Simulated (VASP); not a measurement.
# Na (Im-3m) in VASP: notebook, part 2 of 2

VASP 6.6.1. The steps go on from the part before.

### 4 Single point, PBE (34.03 Å³/atom)

This run uses another cell than the first one, of 34.03 Å³/atom.

The input, INCAR:

```
PREC = Accurate
ENCUT = 500
EDIFF = 1E-6
ISMEAR = 0
SIGMA = 0.05
LREAL = F
LASPH = T
NELM = 120
ALGO = Normal
ISIF = 2
LWAVE = F
LCHARG = T
GGA = PE
LELF = T
LVHAR = T
NBANDS = 10
GGA_COMPAT = F
```

The input, KPOINTS:

```
Automatic mesh
0
Gamma
  16 16 16
```

The input, POSCAR:

```
Na
1.0
   -2.0414872572      2.0414872572      2.0414872572
    2.0414872572     -2.0414872572      2.0414872572
    2.0414872572      2.0414872572     -2.0414872572
Na
1
Direct
    0.0000000000      0.0000000000      0.0000000000
```

Potentials or basis: VASP PAW PBE potentials, release 64 (Na_pv).

Run with:

```console
$ cat potpaw_PBE.64/Na_pv/POTCAR > POTCAR
$ mpirun -np 1 vasp_std > vasp.out
```

OUTCAR:

```text
PREC = Accurate
   ENCUT = 500
   EDIFF = 1E-6
   ISMEAR = 0
   LREAL = F
   LASPH = T
   NELM = 120
   ISIF = 2
   GGA = PE

 ion  position               nearest neighbor table
   1  0.000  0.000  0.000-

  LATTYP: Found a body centered cubic cell.
 ALAT       =     4.0829745144

  Lattice vectors:

 A1 = (  -2.0414872572,   2.0414872572,   2.0414872572)
 A2 = (   2.0414872572,  -2.0414872572,   2.0414872572)
 A3 = (   2.0414872572,   2.0414872572,  -2.0414872572)

Analysis of symmetry for initial positions (statically):
=====================================================================
 Subroutine PRICEL returns:
 Original cell was already a primitive cell.

 Routine SETGRP: Setting up the symmetry group for a
 body centered cubic supercell.

 Subroutine GETGRP returns: Found 48 space group operations
 (whereof 48 operations were pure point group operations)
 out of a pool of 48 trial point group operations.

The static configuration has the point symmetry O_h .

Analysis of symmetry for dynamics (positions and initial velocities):
=====================================================================
 Subroutine PRICEL returns:
 Original cell was already a primitive cell.

 Routine SETGRP: Setting up the symmetry group for a
 body centered cubic supercell.

 Subroutine GETGRP returns: Found 48 space group operations
 (whereof 48 operations were pure point group operations)
 out of a pool of 48 trial point group operations.

The dynamic configuration has the point symmetry O_h .

 Subroutine INISYM returns: Found 48 space group operations
 (whereof 48 operations are pure point group operations),
 and found     1 'primitive' translations

----------------------------------------------------------------------------------------

                                     Primitive cell
[... 112 lines left out ...]
  Thomas-Fermi vector in A             =   2.096159
   LORBIT       =      0    0 simple, 1 ext, 2 COOP (PROOUT), +10 PAW based schemes
   GGA     = PE    functional components
   LHFCALC =     F    Hartree Fock is set to
   AEXX    =    0.0000 exact exchange contribution
   IVDW    =     0    specifies the selected vdW correction
   LEPSILON=     F    determine dielectric tensor
   LRPA    =     F    only Hartree local field effects (RPA)
 non-spin polarized calculation
 Gauss-broadening in eV      SIGMA  =   0.05
  energy-cutoff  :      500.00
  volume of cell :       34.03
 maximum number of plane-waves:       899
 NGX is ok and might be reduce to    28

 number of electron       6.9999998 magnetization

 Free energy of the ion-electron system (eV)
  ---------------------------------------------------
  ext. energy  EPLUGINS =         0.00000000
  ---------------------------------------------------
  free energy    TOTEN  =        -1.30522599 eV

  energy without entropy =       -1.30442489  energy(sigma->0) =       -1.30482544

 E-fermi :   0.5853     XC(G=0):  -6.7295

 val. band max:        0.5796198562   @ k =  -0.3750   0.4375   0.1250
 cond. band min:       0.6428923078   @ k =  -0.4375   0.4375   0.0625
 fundamental gap:      0.0632724516
 Fermi energy:         0.5852858281

 k-point     1 :       0.0000    0.0000    0.0000
  band No.  band energies     occupation
      1     -24.2533      2.00000
      2     -24.2533      2.00000
      3     -24.2533      2.00000
      4      -2.8762      2.00000
      5      12.8853      0.00000
      6      12.8853      0.00000
      7      12.8853      0.00000
      8      13.9364      0.00000
      9      13.9364      0.00000
     10      14.5314      0.00000
[... 287 lines left out ...]
 k-point    24 :       0.2500    0.1875    0.0000
  band No.  band energies     occupation
      1     -24.2908      2.00000
      2     -24.2687      2.00000
      3     -24.2572      2.00000
      4      -0.2421      2.00000
      5       5.0583      0.00000
      6       6.4145      0.00000
      7       9.7310      0.00000
      8      12.5012      0.00000
      9      13.9690      0.00000
     10      15.9728      0.00000

 [... further k-points ...]

------------------------ aborting loop because EDIFF is reached ----------------------------------------

  FORCE on cell =-STRESS in cart. coord.  units (eV):
  Direction    XX          YY          ZZ          XY          YZ          ZX
  --------------------------------------------------------------------------------------
  -------------------------------------------------------------------------------------
  Total        0.1458894      0.1458894      0.1458894     -0.0000000      0.0000000      0.0000000
  in kB        6.8680632      6.8680632      6.8680632     -0.0000000      0.0000000      0.0000000
  external PRESSURE =       6.8680632 kB  Pullay stress =       0.0000000 kB

 VOLUME and BASIS-vectors are now :
 -----------------------------------------------------------------------------
  energy-cutoff  :      500.00
  volume of cell :       34.03
      direct lattice vectors                 reciprocal lattice vectors
    -2.041487257  2.041487257  2.041487257     0.000000000  0.244919481  0.244919481
     2.041487257 -2.041487257  2.041487257     0.244919481  0.000000000  0.244919481
     2.041487257  2.041487257 -2.041487257     0.244919481  0.244919481  0.000000000

 POSITION                                       TOTAL-FORCE (eV/Angst)
 -----------------------------------------------------------------------------------
      0.00000      0.00000      0.00000        -0.000000      0.000000     -0.000000
 -----------------------------------------------------------------------------------
    total drift:                               -0.000000     -0.000000     -0.000000

  FREE ENERGIE OF THE ION-ELECTRON SYSTEM (eV)
  ---------------------------------------------------
  free  energy   TOTEN  =        -1.3052259874 eV

  energy  without entropy=       -1.3044248876  energy(sigma->0) =       -1.30482544
```

OSZICAR:

```text
N       E                     dE             d eps       ncg     rms          rms(c)
DAV:   1     0.283389189708E+02    0.28339E+02   -0.37474E+03  2904   0.587E+02
DAV:   2    -0.674996974605E+00   -0.29014E+02   -0.28857E+02  2970   0.153E+02
DAV:   3    -0.130205279305E+01   -0.62706E+00   -0.62675E+00  3674   0.240E+01
DAV:   4    -0.130620039692E+01   -0.41476E-02   -0.41473E-02  3418   0.183E+00
DAV:   5    -0.130625249586E+01   -0.52099E-04   -0.52099E-04  3266   0.203E-01    0.213E-01
DAV:   6    -0.130564394439E+01    0.60855E-03   -0.49840E-04  3414   0.266E-01    0.141E-01
DAV:   7    -0.130523175302E+01    0.41219E-03   -0.99234E-04  3246   0.318E-01    0.166E-02
DAV:   8    -0.130522594480E+01    0.58082E-05   -0.44195E-05  3540   0.110E-01    0.214E-03
DAV:   9    -0.130522598738E+01   -0.42575E-07   -0.19368E-07  2072   0.437E-03
   1 F= -.13052260E+01 E0= -.13048254E+01  d E =-.801100E-03
```

stdout:

```text
POSCAR found type information on POSCAR Na
 POSCAR found :  1 types and       1 ions
 scaLAPACK will be used
 LDA part: xc-table for (Slater+PW92), standard interpolation
 POSCAR, INCAR and KPOINTS ok, starting setup
 FFT: planning ... GRIDC
 FFT: planning ... GRID_SOFT
 FFT: planning ... GRID
 WAVECAR not read
 entering main loop
```

Wall time 38 s (1 thread of Intel Xeon 8481C, shared host); peak memory 0.17 GiB.

Results:

```yaml
Free_energy: -1.3052 eV
Pressure: 0.7 GPa
Band_gap_on_the_k_mesh: zero (an odd number of electrons rules out a gap without spin polarisation)
```

Levels at points of the mesh, in eV from the Fermi level:
```
           k point  band 1  band 2  band 3  band 4  band 5  band 6  band 7  band 8
(0.00, 0.00, 0.00)  -24.84  -24.84  -24.84   -3.46   12.30   12.30   12.30   13.35
(0.50, 0.00, 0.00)  -24.89  -24.85  -24.84    0.78    1.31    8.57    9.76    9.77
(0.50, 0.50, 0.50)  -24.87  -24.87  -24.87    4.66    4.66    5.20    5.20    5.20
```

### 5 The runs side by side

```tsv
cell	k mesh	gap on the mesh (eV)	pressure (GPa)
a = 3.197 Å, angles 109.5°, 1 atom	18 × 18 × 18	none	6.0
a = 3.318 Å, angles 109.5°, 1 atom	16 × 16 × 16	none	3.5
a = 3.536 Å, angles 109.5°, 1 atom	16 × 16 × 16	none	0.7
```

Alike in all rows: task single point; level PBE; potentials or basis VASP PAW PBE potentials, release 64 (Na_pv); no spin polarisation; cutoff (eV) 500; smearing gaussian 0.05 eV.

Caveats: the cell stands under pressure (at least some runs).

Total energies depend on the potentials used, so only differences within one code and one set of settings carry meaning.

The gap in the log of VASP goes by the Fermi energy; the results here count the filled bands.